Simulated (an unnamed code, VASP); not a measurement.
## W2AuN3 in VASP and in the unnamed code

```xyz
6
Lattice="4.0897 0.0000 0.0000 -2.0449 3.5418 0.0000 0.0000 0.0000 6.5905" Properties=species:S:1:pos:R:3 pbc="T T T"
W     0.0000    2.3612    1.7046
W     2.0449    1.1806    4.8859
Au    0.0000    0.0000    0.0000
N     0.0000    0.0000    3.2952
N     2.0449    1.1806    2.3532
N     0.0000    2.3612    4.2373
```

Change from the starting cell: species swapped into the Li3LaSb2 type (P-3m1, No. 164).

Alike in both runs: task relaxation of cell and atoms; functional PBE; k mesh 3 × 3 × 2; occupations gaussian, width 0.15 eV; no spin polarisation.

|  | VASP | unnamed code |
| --- | --- | --- |
| version | VASP 6.6.1 | unnamed code |
| potentials or method | VASP PAW PBE potentials, release 64 (W_sv, Au, N) | scalar-relativistic, plane waves, PAW |
| plane-wave cutoff (eV) | 600 | 420 |
| valence electrons in the cell | 54 | 62 |

VASP gave:

- gap on the k mesh at the Fermi level, each at its own relaxed structure (eV): none
- relaxed volume (Å³/atom): 12.28
- relaxed length of the cell vector where the two differ most in proportion (Å): 3.605

Question: Which values does the unnamed code return?

Answer: gap on the k mesh at the Fermi level, each at its own relaxed structure (eV): none; relaxed volume (Å³/atom): 12.19; relaxed length of the cell vector where the two differ most in proportion (Å): 3.594.

A gap of «none» marks a metal or a gap that the smearing closes. VASP's potentials hold 54 valence electrons a cell and the unnamed code's 62, so a difference there can come from the potentials and not from the codes.

The k mesh is coarse, so the values compare programs but aren't converged. Neither program's run includes spin-orbit coupling. Noted on VASP's run: the volume moved by over 15 %.

Time and hardware:

|  | VASP | unnamed code |
| --- | --- | --- |
| wall time | not given | 17 s |
| run on | 1 core | 1 thread |
| processor | AMD EPYC 9R45 (Zen 5) | Arm Neoverse V1 |
| launch command | `mpirun -np 1 vasp_std > vasp.out` | `dft run input.yaml --threads 1 --pin off --max-ram 2560MiB --backend cpu --events-out ev --progress --plain --runs-dir out` |

Each time is that of a single run on a shared host, so it is rough. The unnamed code's time covers its whole relaxation, of 9 steps. The unnamed code was a development build. These times show the scale of the cost.
